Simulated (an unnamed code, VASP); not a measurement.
# One calculation of Hf2Si, two programs

The input INCAR:

```
SYSTEM = Hf2Si
  PREC = Accurate
  ENCUT = 520
  EDIFF = 1E-6
  ISMEAR = 1
  SIGMA = 0.5
  LREAL = .False.
  LASPH = .True.
  NELM = 100
  ALGO = Fast
  ISIF = 2
  LWAVE = .False.
  LCHARG = .False.
  GGA = PS
  NBANDS = 33
```

KPOINTS

```
Automatic mesh
0
Gamma
  10 10 10
  0 0 0
```

File POSCAR:

```
Hf2Si
1.0
   -3.2753522240      3.2753522240      2.5828233930
    3.2753522240     -3.2753522240      2.5828233930
    3.2753522240      3.2753522240     -2.5828233930
Hf Si
4 2
Direct
    0.8435136200      0.6564863800      0.5000000000
    0.3435136200      0.8435136200      0.1870272400
    0.1564863800      0.3435136200      0.5000000000
    0.6564863800      0.1564863800      0.8129727600
    0.7500000000      0.7500000000      0.0000000000
    0.2500000000      0.2500000000      0.0000000000
```

Input for the unnamed code:

```yaml
crystal:
  lattice:
    - [-3.275352224, 3.275352224, 2.582823393]
    - [3.275352224, -3.275352224, 2.582823393]
    - [3.275352224, 3.275352224, -2.582823393]
  atoms:
    - { symbol: Hf, position: [0.84351362, 0.65648638, 0.5] }
    - { symbol: Hf, position: [0.34351362, 0.84351362, 0.18702724] }
    - { symbol: Hf, position: [0.15648638, 0.34351362, 0.5] }
    - { symbol: Hf, position: [0.65648638, 0.15648638, 0.81297276] }
    - { symbol: Si, position: [0.75, 0.75, 0.0] }
    - { symbol: Si, position: [0.25, 0.25, 0.0] }
basis:
  ecutwfc: 420
kpoints:
  mp_grid: { grid: [10, 10, 10] }
hamiltonian:
  xc: pbesol
scf:
  occupations: { method: methfessel_paxton, width: 0.5 }
output:
  forces: true
  stress: true
  eigenvalues: true
```

Alike in both runs: task single point; functional PBEsol; k mesh 10 × 10 × 10; occupations methfessel-paxton of order 1, width 0.5 eV; no spin polarisation.

```csv
,VASP,unnamed code
version,VASP 6.6.1,unnamed code
potentials or method,"VASP PAW PBE potentials, release 64 (Hf_pv, Si)","scalar-relativistic, plane waves, PAW"
plane-wave cutoff (eV),520,420
valence electrons in the cell,48,112
```

```csv
,VASP,unnamed code,unnamed code less VASP
gap on the k mesh at the Fermi level (eV),none,none,-
pressure (GPa),-2.7,-2.5,+0.20
"traceless stress, the component that is largest in VASP (GPa)",0.19,0.21,+0.018
rms of the force components (eV/Å),0.015,0.020,+0.0044
```

VASP's potentials were made for PBE, not for PBEsol. Atom by atom the forces differ by 0.004 eV/Å (rms over components). A gap of «none» marks a metal or a gap that the smearing closes. With one functional, cell and mesh, what is left measures potentials, basis and numerics. VASP's potentials hold 48 valence electrons a cell and the unnamed code's 112, so a difference there can come from the potentials and not from the codes.

Neither program's run includes spin-orbit coupling.

Time and hardware:

- unnamed code: 38 s of wall time on 1 thread of an Intel Xeon at 2.7 GHz, started by `dft run input.yaml --threads 1 --pin off --max-ram 2560MiB --backend cpu --events-out ev --progress --plain --runs-dir out`.

Each run was timed once on a host shared with other jobs, which can slow it. A time includes anything else that the run computed. The unnamed code was a development build.
